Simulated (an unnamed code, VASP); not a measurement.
LiH in VASP and in the unnamed code

POSCAR

```
LiH
1.0
    0.0000000000      1.9880513100      1.9880513100
    1.9880513100      0.0000000000      1.9880513100
    1.9880513100      1.9880513100      0.0000000000
Li H
1 1
Direct
    0.0000000000      0.0000000000      0.0000000000
    0.5000000000      0.5000000000      0.5000000000
```

File INCAR.step1:

```
ALGO     = Normal         # electronic algorithm
EDIFF    = 1E-4           # SCF threshold, eV
ENCUT    = 520            # plane-wave cutoff, eV
GGA      = PE             # functional
ISMEAR   = -1             # smearing method
LASPH    = True           # aspherical terms in the spheres
LCHARG   = False          # write CHGCAR
LREAL    = False          # projectors in reciprocal space
LWAVE    = True           # write WAVECAR
NELM     = 60             # most SCF steps
PREC     = Accurate       # precision mode
SIGMA    = 0.02           # smearing width, eV
```

The input INCAR.step2:

```
ALGO     = Normal         # electronic algorithm
EDIFF    = 1E-6           # SCF threshold, eV
EDIFFG   = -0.01          # ionic threshold
ENCUT    = 520            # plane-wave cutoff, eV
IBRION   = 2              # ionic algorithm
ISIF     = 2              # what is computed and relaxed
ISMEAR   = -1             # smearing method
ISTART   = 1            
LASPH    = True           # aspherical terms in the spheres
LCHARG   = False          # write CHGCAR
LMIXTAU  = True         
LREAL    = False          # projectors in reciprocal space
LWAVE    = False          # write WAVECAR
METAGGA  = R2SCAN         # meta-GGA
NELM     = 60             # most SCF steps
NSW      = 50             # ionic steps
PREC     = Accurate       # precision mode
SIGMA    = 0.02           # smearing width, eV
```

Contents of KPOINTS:

```
k-points
0
Gamma
  12 12 12
```

Input for the unnamed code:

```yaml
crystal:
  lattice:
    - [0.0, 1.98805131, 1.98805131]
    - [1.98805131, 0.0, 1.98805131]
    - [1.98805131, 1.98805131, 0.0]
  atoms:
    - { symbol: Li, position: [0.0, 0.0, 0.0] }
    - { symbol: H, position: [0.5, 0.5, 0.5] }
  symmetry: { tolerance: 0.0003 }
hamiltonian:
  xc: r2scan
  pseudopotentials: { kind: paw, paw: { folder: soft_1 } }
basis:
  ecutwfc: 500
magnetization:
  spin_polarized: false
scf:
  occupations: { method: fermi_dirac, width: 0.02 }
kpoints:
  mp_grid: { grid: [12, 12, 12], shift: [0, 0, 0] }
  band_path:
    path:
      - [0.0, 0.0, 0.0]
      - [0.5, 0.0, 0.5]
      - [0.625, 0.25, 0.625]
      - [0.375, 0.375, 0.75]
      - [0.0, 0.0, 0.0]
      - [0.5, 0.5, 0.5]
      - [0.5, 0.25, 0.75]
      - [0.5, 0.0, 0.5]
    npoints: 10
output:
  forces: true
  stress: true
  eigenvalues: true
  write_potential: true
  elf: true
  volumetric_format: npy
  dos: { e_range: [-12, 8], de: 0.05 }
relax:
  max_steps: 30
```

Alike in both runs: task relaxation of the atoms; functional r2SCAN; k mesh 12 × 12 × 12; occupations fermi-dirac, width 0.02 eV; no spin polarisation.

|  | VASP | unnamed code |
| --- | --- | --- |
| version | VASP 6.6.1 | unnamed code |
| potentials or method | VASP PAW PBE potentials, release 64 (Li_sv, H) | PAW plane waves |
| plane-wave cutoff (eV) | 520 | 500 |
| valence electrons in the cell | 4 | 4 |

VASP gave:

```
gap on the k mesh at the Fermi level, each at its own relaxed structure (eV) : 3.57
```

Problem. Estimate the unnamed code's values.

Solution. gap on the k mesh at the Fermi level, each at its own relaxed structure (eV): 3.62.

VASP's potentials were made for PBE, not for r2SCAN. The unnamed code's warnings: stress scf threshold loose.

Noted on VASP's run: the cutoff is under 1.25 times that of the potentials, so the pressure is a little rough; the relaxation stopped at its first step, so nothing moved.

How long it took:

|  | VASP | unnamed code |
| --- | --- | --- |
| wall time | not given | 2.2 s |
| run on | 1 core | 2 threads |
| processor | virtual AMD Turin | Arm Neoverse V1 |
| launch command | `mpirun -np 1 vasp_std > vasp.out` | `dft run input.yaml --threads 2 --pin off --max-ram 5632MiB --backend cpu --events-out ev --progress --plain --runs-dir out` |

Each time is that of a single run on a shared host, so it is rough. The unnamed code's time covers its whole relaxation. The unnamed code was a development build. These times show the scale of the cost.
